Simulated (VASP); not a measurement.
# AlPt2 in VASP: single point with PBE

Aim: the single point of AlPt2 with PBE.

All numbers are computed with VASP 6.6.1; they aren't measurements. Logs are shortened: lines on timing, memory, paths and dates and some standing lists are left out, and cuts for length are marked.

## Step 1: The cell of the first run

The cell holds a disordered packing, 24 atoms: a = 7.255 Å, b = 7.815 Å, c = 7.181 Å, α = 91.90°, β = 91.90°, γ = 88.98°.

## Step 2: Single point, PBE

INCAR

```
SYSTEM = AlPt2
PREC = Accurate ; ENCUT = 400
EDIFF = 1E-6 ; ISMEAR = -1
SIGMA = 0.05 ; LREAL = .FALSE.
LASPH = .TRUE. ; NELM = 120
ALGO = Normal ; ISIF = 2
LWAVE = .FALSE. ; LCHARG = .FALSE.
GGA = PE ; ISYM = 0
NBANDS = 110 ; GGA_COMPAT = .FALSE.
```

KPOINTS

```
Automatic mesh
0
Gamma
  1 1 1
  0.25 0.25 0.25
```

POSCAR

```
AlPt2
1.0
    7.2538270000      0.0660870000     -0.1189870000
    0.0660870000      7.8138280000     -0.1233660000
   -0.1189870000     -0.1233660000      7.1788330000
Al Pt
8 16
Direct
    0.9388527550      0.3380834681      0.3036414523
    0.1619716041      0.0292530960      0.0147599690
    0.9428531877      0.6919810751      0.0853106918
    0.4082112660      0.4543419330      0.6766789506
    0.8758934570      0.7249264076      0.5719601230
    0.4139681197      0.8593823217      0.8121569877
    0.1254679912      0.9892026337      0.6351915460
    0.2250064830      0.6648538683      0.4355963161
    0.9417331634      0.2818184119      0.9531711929
    0.6275984748      0.2220934979      0.2941855377
    0.7592245688      0.4150759862      0.6486490378
    0.3887762933      0.9945183011      0.4410372925
    0.3071173231      0.7476646976      0.1032116741
    0.1187302453      0.6221421867      0.7911382740
    0.4504608352      0.1618648046      0.7867592960
    0.5340945946      0.5533414462      0.3647244384
    0.7133072588      0.8253077889      0.3128288695
    0.1094154524      0.2825852347      0.5869798652
    0.6929721035      0.7065359301      0.8451897660
    0.7856389192      0.0168042925      0.6323409246
    0.0356285836      0.9802652090      0.3071374882
    0.7305029343      0.0212231759      0.9996594949
    0.5730457796      0.4475886222      0.0056286608
    0.2887899362      0.2634387583      0.2138142277
```

Potentials or basis: VASP PAW PBE potentials, release 64 (Al, Pt).

Started as:

```console
$ cat potpaw_PBE.64/Al/POTCAR potpaw_PBE.64/Pt/POTCAR > POTCAR
$ mpirun -np 1 vasp_std > vasp.out
```

OUTCAR:

```text
SYSTEM = AlPt2
   PREC = Accurate
   ENCUT = 400
   EDIFF = 1E-6
   ISMEAR = -1
   LREAL = .FALSE.
   LASPH = .TRUE.
   NELM = 120
   ISIF = 2
   GGA = PE
   ISYM = 0

 ion  position               nearest neighbor table
   1  0.939  0.338  0.304-  18 2.39  10 2.45   9 2.54  24 2.69  21 2.87  11 2.88   3 3.23  16 3.39

   2  0.162  0.029  0.015-  21 2.36  24 2.46  13 2.51   9 2.56   6 2.68   7 2.74  15 2.92  22 3.13
                             3 3.17
   3  0.943  0.692  0.085-  19 2.46  14 2.54  17 2.56  13 2.68  21 2.79  22 3.05   2 3.17   8 3.20
                             1 3.23   9 3.31  23 3.34
   4  0.408  0.454  0.677-  15 2.45  11 2.57  16 2.59  14 2.60  23 2.61  18 2.62   8 2.73  19 3.07
                             6 3.28
   5  0.876  0.725  0.572-  17 2.32  20 2.39  19 2.41  14 2.46  11 2.66   8 2.77   7 2.79  21 3.07
                            16 3.15
   6  0.414  0.859  0.812-  19 2.34  15 2.40  13 2.45   7 2.62   2 2.68  14 2.85  12 2.90  22 2.91
                             4 3.28  20 3.30   8 3.33
   7  0.125  0.989  0.635-  18 2.33  12 2.40  21 2.42  20 2.47   6 2.62   2 2.74   5 2.79  15 2.90
                             8 2.96  14 3.12
   8  0.225  0.665  0.436-  16 2.45  13 2.58  14 2.72   4 2.73   5 2.77  12 2.85  21 2.96   7 2.96
                             3 3.20   6 3.33  18 3.34
   9  0.942  0.282  0.953-   1 2.54   2 2.56  22 2.61  11 2.74  18 2.93  23 2.98  24 3.09  20 3.24
                            14 3.24   3 3.31  10 3.45
  10  0.628  0.222  0.294-   1 2.45  24 2.52  16 2.70  22 2.71  12 2.76  23 2.78  11 3.05  20 3.13
                            17 3.16   9 3.45  21 3.48
  11  0.759  0.415  0.649-   4 2.57   5 2.66  19 2.68   9 2.74  18 2.77  16 2.80   1 2.88  23 2.94
                            10 3.05  20 3.11  14 3.21  15 3.22
  12  0.389  0.995  0.441-   7 2.40  21 2.71  10 2.76  24 2.77  15 2.79  17 2.84   8 2.85   6 2.90
                            13 3.10  20 3.15  18 3.18
  13  0.307  0.748  0.103-   6 2.45   2 2.51   8 2.58   3 2.68  14 2.75  16 2.91  21 3.04  23 3.09
                            12 3.10  17 3.32  19 3.41
  14  0.119  0.622  0.791-   5 2.46   3 2.54   4 2.60   8 2.72  13 2.75   6 2.85  18 2.99   7 3.12
                            19 3.18  11 3.21   9 3.24
  15  0.450  0.162  0.787-   6 2.40   4 2.45  22 2.74  12 2.79  23 2.83   7 2.90  20 2.90   2 2.92
                            18 2.97  11 3.22  24 3.38
  16  0.534  0.553  0.365-   8 2.45  17 2.56   4 2.59  10 2.70  23 2.70  11 2.80  13 2.91  24 3.05
                             5 3.15   1 3.39
  17  0.713  0.825  0.313-   5 2.32  16 2.56   3 2.56  21 2.65  20 2.74  22 2.77  12 2.84  10 3.16
                            13 3.32  19 3.45
  18  0.109  0.283  0.587-   7 2.33   1 2.39   4 2.62  11 2.77   9 2.93  15 2.97  14 2.99  24 3.02
                            21 3.09  12 3.18  20 3.19   8 3.34
  19  0.693  0.707  0.845-   6 2.34   5 2.41   3 2.46  23 2.54  22 2.68  11 2.68  20 3.01   4 3.07
                            14 3.18  13 3.41  17 3.45
  20  0.786  0.017  0.632-   5 2.39   7 2.47  22 2.68  17 2.74  15 2.90  19 3.01  21 3.01  11 3.11
                            10 3.13  12 3.15  18 3.19   9 3.24   6 3.30
  21  0.036  0.980  0.307-   2 2.36   7 2.42  17 2.65  12 2.71   3 2.79   1 2.87   8 2.96  20 3.01
                            24 3.01  13 3.04   5 3.07  18 3.09  22 3.09  10 3.48
  22  0.731  0.021  1.000-   9 2.61  19 2.68  20 2.68  10 2.71  15 2.74  17 2.77   6 2.91   3 3.05
                            21 3.09   2 3.13
  23  0.573  0.448  0.006-  19 2.54   4 2.61  16 2.70  10 2.78  15 2.83  11 2.94   9 2.98  24 3.00
                            13 3.09   3 3.34
  24  0.289  0.263  0.214-   2 2.46  10 2.52   1 2.69  12 2.77  23 3.00  21 3.01  18 3.02  16 3.05
                             9 3.09  15 3.38

IMPORTANT INFORMATION: All symmetrisations will be switched off!
NOSYMM: (Re-)initialisation of all symmetry stuff for point group C_1.

----------------------------------------------------------------------------------------

                                     Primitive cell

  volume of cell :     406.6469

  direct lattice vectors                    reciprocal lattice vectors
     7.253827000  0.066087000 -0.118987000     0.137905740 -0.001130584  0.002266317
     0.066087000  7.813828000 -0.123366000    -0.001130584  0.128022246  0.002181283
    -0.118987000 -0.123366000  7.178833000     0.002266317  0.002181283  0.139373455

  length of vectors
     7.255103827  7.815081233  7.180878798     0.137928994  0.128045819  0.139408946

  position of ions in fractional coordinates (direct lattice)
     0.938852755  0.338083468  0.303641452
     0.161971604  0.029253096  0.014759969
     0.942853188  0.691981075  0.085310692
     0.408211266  0.454341933  0.676678951
     0.875893457  0.724926408  0.571960123
     0.413968120  0.859382322  0.812156988
[... 16 lines left out ...]
     0.573045780  0.447588622  0.005628661
     0.288789936  0.263438758  0.213814228

  ion indices of the primitive-cell ions
   primitive index   ion index
                 1           1
                 2           2
                 3           3
                 4           4
                 5           5
                 6           6
[... 16 lines left out ...]
                23          23
                24          24

----------------------------------------------------------------------------------------

 KPOINTS: Automatic mesh

Automatic generation of k-mesh.
 Grid dimensions read from file:
 generate k-points for:    1    1    1

 Generating k-lattice:

  Cartesian coordinates                     Fractional coordinates (reciprocal lattice)
     0.137905740 -0.001130584  0.002266317     1.000000000 -0.000000000  0.000000000
    -0.001130584  0.128022246  0.002181283     0.000000000  1.000000000  0.000000000
     0.002266317  0.002181283  0.139373455    -0.000000000  0.000000000  1.000000000

  Length of vectors
     0.137928994  0.128045819  0.139408946

  Shift w.r.t. Gamma in fractional coordinates (k-lattice)
     0.250000000  0.250000000  0.250000000

 Subroutine IBZKPT returns following result:
 ===========================================

 Found      1 irreducible k-points:

 Following reciprocal coordinates:
            Coordinates               Weight
  0.250000  0.250000  0.250000      2.000000
   k-points           NKPTS =      1   k-points in BZ     NKDIM =      1   number of bands    NBANDS=    110
   number of dos      NEDOS =    301   number of ions     NIONS =     24
   total plane-waves  NPLWV = 124416
   dimension x,y,z NGX =    48 NGY =   54 NGZ =   48
   dimension x,y,z NGXF=    96 NGYF=  108 NGZF=   96
   ions per type =               8  16
   NGX,Y,Z   is equivalent  to a cutoff of  11.00, 11.49, 11.11 a.u.
   NGXF,Y,Z  is equivalent  to a cutoff of  22.00, 22.97, 22.23 a.u.
 SYSTEM =  AlPt2
   PREC   = accura    normal or accurate (medium, high low for compatibility)
   ISTART =      0    job   : 0-new  1-cont  2-samecut
   ICHARG =      2    charge: 1-file 2-atom 10-const
   ISPIN  =      1    spin polarized calculation?
   LNONCOLLINEAR =      F non collinear calculations
   LSORBIT =      F    spin-orbit coupling
   LASPH  =      T    aspherical Exc in radial PAW
   ENCUT  =  400.0 eV  29.40 Ry    5.42 a.u.  11.83 12.74 11.71*2*pi/ulx,y,z
   NELM   =    120;   NELMIN=  2; NELMDL= -5     # of ELM steps
   EDIFF  = 0.1E-05   stopping-criterion for ELM
   LREAL  =      F    real-space projection
   EDIFFG = 0.1E-04   stopping-criterion for IOM
   NSW    =      0    number of steps for IOM
   IBRION =     -1    ionic relax: 0-MD 1-quasi-New 2-CG
   NFREE  =      0    steps in history (QN), initial steepest desc. (CG)
   ISIF   =      2    stress and relaxation
   ISYM   =      0    0-nonsym 1-usesym 2-fastsym
   POTIM  = 0.5000    time-step for ionic-motion
   TEBEG  =    0.0;   TEEND  =   0.0 temperature during run
   PSTRESS=    0.0 pullay stress
   NELECT =     184.0000    total number of electrons
   NUPDOWN=      -1.0000    fix difference up-down
   EMIN   =  10.00;   EMAX   =-10.00  energy-range for DOS
   EFERMI =   0.00;   METHOD = LEGACY
   ISMEAR =    -1;   SIGMA  =   0.05  broadening in eV -4-tet -1-fermi 0-gaus
   EFERMI_NEDOS =   21; number of points for ismear=-14 and -15
   IALGO  =     38    algorithm
   IMIX   =      4    mixing-type and parameters
     AMIX     =   0.40;   BMIX     =  1.00
     AMIX_MAG =   1.60;   BMIX_MAG =  1.00
  volume/ion in A,a.u.               =      16.94       114.34
  Fermi-wavevector in a.u.,A,eV,Ry     =   1.256825  2.375056 21.491899  1.579610
  Thomas-Fermi vector in A             =   2.390514
   LORBIT       =      0    0 simple, 1 ext, 2 COOP (PROOUT), +10 PAW based schemes
   GGA     = PE    functional components
   LHFCALC =     F    Hartree Fock is set to
   AEXX    =    0.0000 exact exchange contribution
   IVDW    =     0    specifies the selected vdW correction
   LEPSILON=     F    determine dielectric tensor
   LRPA    =     F    only Hartree local field effects (RPA)
 non-spin polarized calculation
  energy-cutoff  :      400.00
  volume of cell :      406.65
 maximum number of plane-waves:      7380
 NGX is ok and might be reduce to    48

 number of electron     184.0000005 magnetization

 Free energy of the ion-electron system (eV)
  ---------------------------------------------------
  ext. energy  EPLUGINS =         0.00000000
  ---------------------------------------------------
  free energy    TOTEN  =      -135.25746357 eV

  energy without entropy =     -135.19348404  energy(sigma->0) =     -135.22547381

 E-fermi :   8.5478     XC(G=0): -11.7597

 val. band max:        8.4068559914   @ k =   0.2500   0.2500   0.2500
 cond. band min:       8.6707823026   @ k =   0.2500   0.2500   0.2500
 fundamental gap:      0.2639263112
 Fermi energy:         8.5477532841

 k-point     1 :       0.2500    0.2500    0.2500
  band No.  band energies     occupation
      1      -0.8681      2.00000
      2       0.3484      2.00000
      3       0.5290      2.00000
      4       1.0947      2.00000
      5       1.4491      2.00000
      6       1.7937      2.00000
[... 96 lines left out ...]
    103      10.7968      0.00000
    104      11.1347      0.00000
 [bands above 104 left out]

------------------------ aborting loop because EDIFF is reached ----------------------------------------

  FORCE on cell =-STRESS in cart. coord.  units (eV):
  Direction    XX          YY          ZZ          XY          YZ          ZX
  --------------------------------------------------------------------------------------
  -------------------------------------------------------------------------------------
  Total        0.1159351     -3.6663375      0.3705704     -1.5770683     -2.7882067      0.4569929
  in kB        0.4567810    -14.4452652      1.4600369     -6.2136039    -10.9854549      1.8005388
  external PRESSURE =      -4.1761491 kB  Pullay stress =       0.0000000 kB

 VOLUME and BASIS-vectors are now :
 -----------------------------------------------------------------------------
  energy-cutoff  :      400.00
  volume of cell :      406.65
      direct lattice vectors                 reciprocal lattice vectors
     7.253827000  0.066087000 -0.118987000     0.137905740 -0.001130584  0.002266317
     0.066087000  7.813828000 -0.123366000    -0.001130584  0.128022246  0.002181283
    -0.118987000 -0.123366000  7.178833000     0.002266317  0.002181283  0.139373455

 POSITION                                       TOTAL-FORCE (eV/Angst)
 -----------------------------------------------------------------------------------
      6.79649      2.66631      2.02637        -0.013426      0.167710     -0.680090
      1.17509      0.23746      0.08308         0.398656      0.871398     -0.564595
      6.87487      5.45881      0.41488         0.407846      0.191722      0.966317
      2.91060      3.49365      4.75314         0.046598      0.370540      0.050673
      6.33343      5.65178      3.91235         0.096209     -1.508293     -0.221355
      2.96301      6.64223      5.67506         0.248443     -0.708240     -0.578024
[... 16 lines left out ...]
      4.18569      3.53456     -0.08300        -0.674955     -1.008643      0.191982
      2.08680      2.05117      1.46807        -1.547001      0.645913     -0.409710
 -----------------------------------------------------------------------------------
    total drift:                                0.000329     -0.000508      0.000642

  FREE ENERGIE OF THE ION-ELECTRON SYSTEM (eV)
  ---------------------------------------------------
  free  energy   TOTEN  =      -135.2574635750 eV

  energy  without entropy=     -135.1934840355  energy(sigma->0) =     -135.22547381
```

Run time: 88 s. Hardware: 1 thread of Intel Xeon (Emerald Rapids), shared host; peak memory 0.33 GiB.

Results:

| Property | Result |
| --- | --- |
| Free energy | -135.2575 eV |
| Pressure | -0.4 GPa |
| Largest force | 2.145 eV/Å |

Forces in eV/Å, atoms in the order of the input:
```
Al  -0.013  0.168 -0.680
Al   0.399  0.871 -0.565
Al   0.408  0.192  0.966
Al   0.047  0.371  0.051
Al   0.096 -1.508 -0.221
Al   0.248 -0.708 -0.578
Al  -0.431 -0.559  0.971
Al   0.166  0.348 -0.225
Pt   0.765  1.087  0.027
Pt   1.327 -0.956  0.886
Pt   0.004 -0.381 -0.733
Pt   1.084 -1.031  0.244
Pt  -0.392 -0.242  0.954
Pt   0.586 -0.067 -1.054
Pt  -0.401  0.118  0.302
Pt  -0.635 -0.667  0.467
Pt  -0.960  0.577 -1.830
Pt   0.682  1.586  0.855
Pt   0.622  0.350 -0.134
Pt  -0.281  1.006  0.151
Pt  -1.028  0.036 -0.106
Pt  -0.071 -0.227  0.468
Pt  -0.675 -1.009  0.192
Pt  -1.547  0.646 -0.410
```

Stress tensor (GPa, compression positive):
```
 0.05 -0.62  0.18
-0.62 -1.44 -1.10
 0.18 -1.10  0.15
```

Caveat: the k points lie up to 0.88 Å⁻¹ apart, too coarse for converged energies, forces and pressures; the atoms stand as in a frame of molecular dynamics; spin-orbit coupling is left out, which moves the levels of the heavy elements.
